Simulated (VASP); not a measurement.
# CoPdO2 (R-3m) in VASP: further runs, part 2 of 2

VASP 6.6.1. Earlier steps stand in the parts before.

### Step 4. Single point, LDA (functional LDA, strained)

INCAR reads:

```
SYSTEM = CoPdO2
PREC = Accurate
ENCUT = 520
EDIFF = 1E-6
ISMEAR = 0
SIGMA = 0.1
LREAL = .FALSE.
LASPH = .TRUE.
NELM = 100
ALGO = Normal
ISIF = 2
LWAVE = .FALSE.
LCHARG = .TRUE.
LELF = .TRUE.
LVHAR = .TRUE.
NBANDS = 24
```

KPOINTS reads:

```
Automatic mesh
0
G
  18 18 18
  0 0 0
```

POSCAR reads:

```
CoPdO2
1.0
    1.4262638026      0.8234537904      5.7564584747
   -1.4262638026      0.8234537904      5.7564584747
    0.0000000000     -1.6469075808      5.7564584747
Co Pd O
1 1 2
Direct
    0.5000000000      0.5000000000      0.5000000000
    0.0000000000      0.0000000000      0.0000000000
    0.8756553546      0.8756553546      0.8756553546
    0.1243446454      0.1243446454      0.1243446454
```

Potentials or basis: VASP PAW LDA potentials, release 64 (Co, Pd, O).

Started as:

```console
$ cat potpaw_LDA.64/Co/POTCAR potpaw_LDA.64/Pd/POTCAR potpaw_LDA.64/O/POTCAR > POTCAR
$ mpirun -np 1 vasp_std > vasp.out
```

OUTCAR:

```text
SYSTEM = CoPdO2
   PREC = Accurate
   ENCUT = 520
   EDIFF = 1E-6
   ISMEAR = 0
   LREAL = .FALSE.
   LASPH = .TRUE.
   NELM = 100
   ISIF = 2

 ion  position               nearest neighbor table
   1  0.500  0.500  0.500-   4 1.80   4 1.80   3 1.80   3 1.80   4 1.80   3 1.80
   2  0.000  0.000  0.000-   3 2.15   4 2.15
   3  0.876  0.876  0.876-   1 1.80   1 1.80   1 1.80   2 2.15
   4  0.124  0.124  0.124-   1 1.80   1 1.80   1 1.80   2 2.15

  LATTYP: Found a trigonal (rhomboedric) cell.
 ALAT       =     5.9874133606
 COS(alpha) =     0.8865116630

  Lattice vectors:

 A1 = (   1.4262638026,   0.8234537904,   5.7564584747)
 A2 = (  -1.4262638026,   0.8234537904,   5.7564584747)
 A3 = (   0.0000000000,  -1.6469075808,   5.7564584747)

Analysis of symmetry for initial positions (statically):
=====================================================================
 Subroutine PRICEL returns:
 Original cell was already a primitive cell.

 Routine SETGRP: Setting up the symmetry group for a
 trigonal (rhombohedral) supercell.

 Subroutine GETGRP returns: Found 12 space group operations
 (whereof 12 operations were pure point group operations)
 out of a pool of 12 trial point group operations.

The static configuration has the point symmetry D_3d.

Analysis of symmetry for dynamics (positions and initial velocities):
=====================================================================
 Subroutine PRICEL returns:
 Original cell was already a primitive cell.

 Routine SETGRP: Setting up the symmetry group for a
 trigonal (rhombohedral) supercell.

 Subroutine GETGRP returns: Found 12 space group operations
 (whereof 12 operations were pure point group operations)
 out of a pool of 12 trial point group operations.

The dynamic configuration has the point symmetry D_3d.

 Subroutine INISYM returns: Found 12 space group operations
[... 113 lines left out ...]
   NUPDOWN=      -1.0000    fix difference up-down
   EMIN   =  10.00;   EMAX   =-10.00  energy-range for DOS
   EFERMI =   0.00;   METHOD = LEGACY
   ISMEAR =     0;   SIGMA  =   0.10  broadening in eV -4-tet -1-fermi 0-gaus
   EFERMI_NEDOS =   21; number of points for ismear=-14 and -15
   IALGO  =     38    algorithm
   IMIX   =      4    mixing-type and parameters
     AMIX     =   0.40;   BMIX     =  1.00
     AMIX_MAG =   1.60;   BMIX_MAG =  1.00
  volume/ion in A,a.u.               =      10.14        68.44
  Fermi-wavevector in a.u.,A,eV,Ry     =   1.496742  2.828431 30.480252  2.240235
  Thomas-Fermi vector in A             =   2.608719
   LORBIT       =      0    0 simple, 1 ext, 2 COOP (PROOUT), +10 PAW based schemes
   GGA     = CA    functional components
   LHFCALC =     F    Hartree Fock is set to
   AEXX    =    0.0000 exact exchange contribution
   IVDW    =     0    specifies the selected vdW correction
   LEPSILON=     F    determine dielectric tensor
   LRPA    =     F    only Hartree local field effects (RPA)
 non-spin polarized calculation
 Gauss-broadening in eV      SIGMA  =   0.10
  energy-cutoff  :      520.00
  volume of cell :       40.56
 maximum number of plane-waves:      1108
 NGX is ok and might be reduce to    48
   NGX = 23   NGY = 23   NGZ = 23

 number of electron      31.0000002 magnetization

 Free energy of the ion-electron system (eV)
  ---------------------------------------------------
  ext. energy  EPLUGINS =         0.00000000
  ---------------------------------------------------
  free energy    TOTEN  =       -28.87959025 eV

  energy without entropy =      -28.87178498  energy(sigma->0) =      -28.87568762

 E-fermi :   7.8798     XC(G=0): -12.9756

 val. band max:        7.8762295400   @ k =  -0.3889   0.4444   0.2222
 cond. band min:       7.8801878565   @ k =   0.4444   0.2778   0.0556
 fundamental gap:      0.0039583165
 Fermi energy:         7.8798426724

 k-point     1 :       0.0000    0.0000    0.0000
  band No.  band energies     occupation
      1     -14.1910      2.00000
      2     -10.5290      2.00000
      3      -0.5603      2.00000
      4      -0.1788      2.00000
      5      -0.1788      2.00000
      6       2.9914      2.00000
[... 637 lines left out ...]
     23      21.7851      0.00000
     24      22.2764      0.00000

 [... further k-points ...]
[... 5 lines left out ...]
  --------------------------------------------------------------------------------------
  -------------------------------------------------------------------------------------
  Total        2.9930382      2.9930382     -0.4438686      0.0000000      0.0000000     -0.0000000
  in kB      118.2162359    118.2162360    -17.5315091      0.0000000      0.0000000     -0.0000000
  external PRESSURE =      72.9669876 kB  Pullay stress =       0.0000000 kB

 VOLUME and BASIS-vectors are now :
 -----------------------------------------------------------------------------
  energy-cutoff  :      520.00
  volume of cell :       40.56
      direct lattice vectors                 reciprocal lattice vectors
     1.426263803  0.823453790  5.756458475     0.350566283  0.202399538  0.057905974
    -1.426263803  0.823453790  5.756458475    -0.350566283  0.202399538  0.057905974
     0.000000000 -1.646907581  5.756458475     0.000000000 -0.404799076  0.057905974

 POSITION                                       TOTAL-FORCE (eV/Angst)
 -----------------------------------------------------------------------------------
      0.00000      0.00000      8.63469         0.000000      0.000000      0.000000
      0.00000      0.00000      0.00000         0.000000      0.000000      0.000000
      0.00000      0.00000     15.12202         0.000000     -0.000000      4.928382
      0.00000      0.00000      2.14735         0.000000      0.000000     -4.928382
 -----------------------------------------------------------------------------------
    total drift:                               -0.000000     -0.000000     -0.000000

  FREE ENERGIE OF THE ION-ELECTRON SYSTEM (eV)
  ---------------------------------------------------
  free  energy   TOTEN  =       -28.8795902522 eV

  energy  without entropy=      -28.8717849846  energy(sigma->0) =      -28.87568762
```

It took 22 min on 1 thread of Intel Xeon 6975P-C (Granite Rapids), shared host; peak memory 0.75 GiB.

What came out:

| Property | Result |
| --- | --- |
| Free energy | -28.8796 eV |
| Pressure | 7.3 GPa |
| Largest force | 4.928 eV/Å |

Forces in eV/Å, atoms in the order of the input:
```
Co   0.000  0.000  0.000
Pd   0.000  0.000  0.000
O    0.000  0.000  4.928
O    0.000  0.000 -4.928
```

Levels at points of the mesh, in eV from the Fermi level:
```csv
k point,band 12,band 13,band 14,band 15,band 16,band 17,band 18,band 19,band 20,band 21
"(0.00, 0.00, 0.00)",-1.93,-1.93,-1.28,-1.28,-0.46,1.91,2.68,2.68,6.05,10.51
"(0.50, 0.00, 0.00)",-1.63,-1.46,-0.90,-0.15,0.32,1.24,2.33,3.22,7.64,10.63
"(0.50, 0.50, 0.00)",-1.54,-1.45,-1.25,-0.15,0.08,1.72,2.49,3.11,8.18,9.64
"(0.50, 0.50, 0.50)",-1.94,-1.94,-0.91,-0.91,0.03,2.46,2.54,2.54,5.06,9.68
```

Caveat: the cell differs from its parent crystal (functional LDA, strained); an odd number of electrons without spin polarisation forces a metal; a magnetic or distorted state may lie lower; the run has no spin polarisation; semilocal functionals often make such compounds metallic where correlation or magnetic order opens a gap, which also shifts bond lengths. Spin polarisation is off, so any magnetic state and its effect on volume and gap are missing.

### Step 5. The runs side by side

```tsv
level	potentials or basis	cell	gap on the mesh (eV)	pressure (GPa)	largest force (eV/Å)
PBE	VASP PAW PBE potentials, release 64 (Co, Pd, O)	a = 6.183 Å, angles 26.8°, 4 atoms	none	-0.9	0.11
LDA	VASP PAW LDA potentials, release 64 (Co, Pd, O)	a = 6.012 Å, angles 29.1°, 4 atoms	none	-15.0	5.20
LDA	VASP PAW LDA potentials, release 64 (Co, Pd, O)	a = 5.987 Å, angles 27.6°, 4 atoms	none	7.3	4.93
```

Alike in all rows: task single point; no spin polarisation; k mesh 18 × 18 × 18; cutoff (eV) 520; smearing gaussian 0.1 eV.

Caveats: an odd number of electrons without spin polarisation forces a metal; a magnetic or distorted state may lie lower; the run has no spin polarisation; semilocal functionals often make such compounds metallic where correlation or magnetic order opens a gap, which also shifts bond lengths.

Absolute energies hang on the potentials; compare differences alone.
